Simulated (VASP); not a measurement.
# CoPb3 (Pm-3m) in VASP: single point with PBEsol

Aim: the single point of CoPb3 with PBEsol.

All numbers are computed with VASP 6.6.1; they aren't measurements. Logs are shortened: lines on timing, memory, paths and dates and some standing lists are left out, and cuts for length are marked.

**1. The cell of the first run**

The structure is cubic, space group Pm-3m (No. 221). The conventional cell has a = 4.607 Å, b = 4.607 Å, c = 4.607 Å, α = 90.00°, β = 90.00°, γ = 90.00°. Pb (site symmetry 4/mmm) has 8 Pb at 3.26 Å and 4 Co at 3.26 Å within 4.3 Å. Co (site symmetry m-3m) has 12 Pb at 3.26 Å within 4.3 Å.

**2. Single point, PBEsol**

INCAR reads:

```
ALGO = Fast ; EDIFF = 1E-7
ENCUT = 520 ; GGA = PS
ISIF = 2 ; ISMEAR = 0
LASPH = T ; LCHARG = F
LREAL = F ; LWAVE = F
NBANDS = 34 ; NELM = 100
PREC = Accurate ; SIGMA = 0.1
```

KPOINTS reads:

```
k-points
0
Gamma
  10 10 10
```

POSCAR reads:

```
CoPb3
1.0
    4.6069181517      0.0000000000      0.0000000000
    0.0000000000      4.6069181517      0.0000000000
    0.0000000000      0.0000000000      4.6069181517
Pb Co
3 1
Direct
    0.0000000000      0.5000000000      0.5000000000
    0.5000000000      0.0000000000      0.5000000000
    0.5000000000      0.5000000000      0.0000000000
    0.0000000000      0.0000000000      0.0000000000
```

Potentials or basis: VASP PAW PBE potentials, release 64 (Pb_d, Co).

Run with:

```console
cat potpaw_PBE.64/Pb_d/POTCAR potpaw_PBE.64/Co/POTCAR > POTCAR
mpirun -np 1 vasp_std > vasp.out
```

OUTCAR:

```text
EDIFF = 1E-7
   ENCUT = 520
   GGA = PS
   ISIF = 2
   ISMEAR = 0
   LASPH = T
   LREAL = F
   NELM = 100
   PREC = Accurate

 ion  position               nearest neighbor table
   1  0.000  0.500  0.500-   2 3.26   3 3.26   4 3.26   3 3.26   4 3.26   2 3.26   4 3.26   4 3.26
                             2 3.26   3 3.26   3 3.26   2 3.26
   2  0.500  0.000  0.500-   1 3.26   3 3.26   4 3.26   3 3.26   4 3.26   1 3.26   3 3.26   3 3.26
                             1 3.26   4 3.26   4 3.26   1 3.26
   3  0.500  0.500  0.000-   1 3.26   2 3.26   4 3.26   1 3.26   2 3.26   2 3.26   4 3.26   2 3.26
                             1 3.26   4 3.26   1 3.26   4 3.26
   4  0.000  0.000  0.000-   1 3.26   2 3.26   3 3.26   1 3.26   2 3.26   1 3.26   3 3.26   1 3.26
                             2 3.26   3 3.26   2 3.26   3 3.26

  LATTYP: Found a simple cubic cell.
 ALAT       =     4.6069181517

  Lattice vectors:

 A1 = (   4.6069181517,   0.0000000000,   0.0000000000)
 A2 = (   0.0000000000,   4.6069181517,   0.0000000000)
 A3 = (   0.0000000000,   0.0000000000,   4.6069181517)

Analysis of symmetry for initial positions (statically):
=====================================================================
 Subroutine PRICEL returns:
 Original cell was already a primitive cell.

 Routine SETGRP: Setting up the symmetry group for a
 simple cubic supercell.

 Subroutine GETGRP returns: Found 48 space group operations
 (whereof 48 operations were pure point group operations)
 out of a pool of 48 trial point group operations.

The static configuration has the point symmetry O_h .

Analysis of symmetry for dynamics (positions and initial velocities):
=====================================================================
 Subroutine PRICEL returns:
 Original cell was already a primitive cell.

 Routine SETGRP: Setting up the symmetry group for a
 simple cubic supercell.

 Subroutine GETGRP returns: Found 48 space group operations
 (whereof 48 operations were pure point group operations)
 out of a pool of 48 trial point group operations.

The dynamic configuration has the point symmetry O_h .

 Subroutine INISYM returns: Found 48 space group operations
 (whereof 48 operations are pure point group operations),
 and found     1 'primitive' translations

----------------------------------------------------------------------------------------

[... 95 lines left out ...]
   NELM   =    100;   NELMIN=  2; NELMDL= -5     # of ELM steps
   EDIFF  = 0.1E-06   stopping-criterion for ELM
   LREAL  =      F    real-space projection
   EDIFFG = 0.1E-05   stopping-criterion for IOM
   NSW    =      0    number of steps for IOM
   IBRION =     -1    ionic relax: 0-MD 1-quasi-New 2-CG
   NFREE  =      0    steps in history (QN), initial steepest desc. (CG)
   ISIF   =      2    stress and relaxation
   ISYM   =      2    0-nonsym 1-usesym 2-fastsym
   POTIM  = 0.5000    time-step for ionic-motion
   TEBEG  =    0.0;   TEEND  =   0.0 temperature during run
   PSTRESS=    0.0 pullay stress
   NELECT =      51.0000    total number of electrons
   NUPDOWN=      -1.0000    fix difference up-down
   EMIN   =  10.00;   EMAX   =-10.00  energy-range for DOS
   EFERMI =   0.00;   METHOD = LEGACY
   ISMEAR =     0;   SIGMA  =   0.10  broadening in eV -4-tet -1-fermi 0-gaus
   EFERMI_NEDOS =   21; number of points for ismear=-14 and -15
   IALGO  =     68    algorithm
   IMIX   =      4    mixing-type and parameters
     AMIX     =   0.40;   BMIX     =  1.00
     AMIX_MAG =   1.60;   BMIX_MAG =  1.00
  volume/ion in A,a.u.               =      24.44       164.96
  Fermi-wavevector in a.u.,A,eV,Ry     =   1.317815  2.490309 23.628367  1.736636
  Thomas-Fermi vector in A             =   2.447829
   LORBIT       =      0    0 simple, 1 ext, 2 COOP (PROOUT), +10 PAW based schemes
   GGA     = PS    functional components
   LHFCALC =     F    Hartree Fock is set to
   AEXX    =    0.0000 exact exchange contribution
   IVDW    =     0    specifies the selected vdW correction
   LEPSILON=     F    determine dielectric tensor
   LRPA    =     F    only Hartree local field effects (RPA)
 non-spin polarized calculation
 RMM-DIIS sequential band-by-band and
 Gauss-broadening in eV      SIGMA  =   0.10
  energy-cutoff  :      520.00
  volume of cell :       97.78
 maximum number of plane-waves:      2666
 NGX is ok and might be reduce to    36
   NGX = 17   NGY = 17   NGZ = 17

 number of electron      51.0000023 magnetization

 Free energy of the ion-electron system (eV)
  ---------------------------------------------------
  ext. energy  EPLUGINS =         0.00000000
  ---------------------------------------------------
  free energy    TOTEN  =       -17.22450289 eV

  energy without entropy =      -17.19455660  energy(sigma->0) =      -17.20952975

 E-fermi :   7.7173     XC(G=0): -10.9477

 val. band max:        7.7114117790   @ k =   0.3000   0.3000   0.2000
 cond. band min:       7.7199022260   @ k =   0.3000   0.1000   0.0000
 fundamental gap:      0.0084904470
 Fermi energy:         7.7172884392

 k-point     1 :       0.0000    0.0000    0.0000
  band No.  band energies     occupation
      1      -9.4658      2.00000
      2      -9.4658      2.00000
      3      -9.4658      2.00000
      4      -9.4648      2.00000
      5      -9.1965      2.00000
      6      -9.1965      2.00000
[... 877 lines left out ...]
     33      12.7342      0.00000
     34      14.5411      0.00000

 [... further k-points ...]

------------------------ aborting loop because EDIFF is reached ----------------------------------------

  FORCE on cell =-STRESS in cart. coord.  units (eV):
  Direction    XX          YY          ZZ          XY          YZ          ZX
  --------------------------------------------------------------------------------------
  -------------------------------------------------------------------------------------
  Total       -0.8756440     -0.8756440     -0.8756440     -0.0000000     -0.0000000     -0.0000000
  in kB      -14.3485052    -14.3485052    -14.3485052     -0.0000000     -0.0000000     -0.0000000
  external PRESSURE =     -14.3485052 kB  Pullay stress =       0.0000000 kB

 VOLUME and BASIS-vectors are now :
 -----------------------------------------------------------------------------
  energy-cutoff  :      520.00
  volume of cell :       97.78
      direct lattice vectors                 reciprocal lattice vectors
     4.606918152  0.000000000  0.000000000     0.217064851  0.000000000  0.000000000
     0.000000000  4.606918152  0.000000000     0.000000000  0.217064851  0.000000000
     0.000000000  0.000000000  4.606918152     0.000000000  0.000000000  0.217064851

 POSITION                                       TOTAL-FORCE (eV/Angst)
 -----------------------------------------------------------------------------------
      0.00000      2.30346      2.30346         0.000000      0.000000      0.000000
      2.30346      0.00000      2.30346         0.000000      0.000000      0.000000
      2.30346      2.30346      0.00000         0.000000      0.000000      0.000000
      0.00000      0.00000      0.00000         0.000000      0.000000      0.000000
 -----------------------------------------------------------------------------------
    total drift:                                0.000000      0.000000      0.000000

  FREE ENERGIE OF THE ION-ELECTRON SYSTEM (eV)
  ---------------------------------------------------
  free  energy   TOTEN  =       -17.2245028946 eV

  energy  without entropy=      -17.1945565968  energy(sigma->0) =      -17.20952975
```

It took 5.4 min on 1 thread of AMD EPYC 7R43 (Zen 3), shared host; peak memory 0.27 GiB.

Results:

- Free energy: -17.2245 eV
- Pressure: -1.4 GPa
- Band gap on the k mesh: zero (an odd number of electrons rules out a gap without spin polarisation)

Caveat: the PAW data sets were made with another functional, which shifts forces and pressure a little; spin-orbit coupling is left out, which moves the levels of the heavy elements; the run has no spin polarisation. Spin polarisation is off, so any magnetic state and its effect on volume and gap are missing.
